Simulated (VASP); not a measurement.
## Au: single point with r2SCAN

Au:

```xyz
2
Lattice="0.0000 3.0803 3.0803 3.0803 0.0000 3.0803 3.0803 3.0803 0.0000" Properties=species:S:1:pos:R:3 pbc="T T T"
Au    0.0000    0.0000    0.0000
Au    1.5402    1.5402    1.5402
```

This isn't the form of Au at room conditions, which is fcc.

```yaml
Program: VASP 6.6.1
Task: single point
Functional: r2SCAN
Potentials_or_basis: VASP PAW PBE potentials, release 64 (Au)
Cutoff: 550 eV
k_mesh: 10 × 10 × 10
Occupations: fermi-dirac, width 0.05 eV
Spin: no spin polarisation
```

```
Pressure               : -2.3 GPa
Band gap on the k mesh : zero (bands 11 and 12 overlap by 0.71 eV)
```

Levels at points of the mesh, in eV from the Fermi level:
| k point | band 8 | band 9 | band 10 | band 11 | band 12 | band 13 | band 14 | band 15 |
| --- | --- | --- | --- | --- | --- | --- | --- | --- |
| (0.00, 0.00, 0.00) | -2.36 | -2.36 | -1.41 | -1.41 | 8.78 | 9.88 | 9.88 | 9.88 |
| (0.50, 0.00, 0.00) | -2.16 | -1.52 | -1.52 | -0.70 | -0.42 | 7.03 | 7.03 | 8.92 |
| (0.50, 0.50, 0.00) | -2.87 | -1.34 | -1.34 | 0.26 | 0.26 | 3.99 | 3.99 | 8.14 |

Run time: 4 min on 1 thread of Intel Xeon 8259CL, with other jobs on the host, peak memory 0.24 GiB.

Caveat: the PAW data sets were made with another functional, which shifts forces and pressure a little; spin-orbit coupling is left out, which moves the levels of the heavy elements.
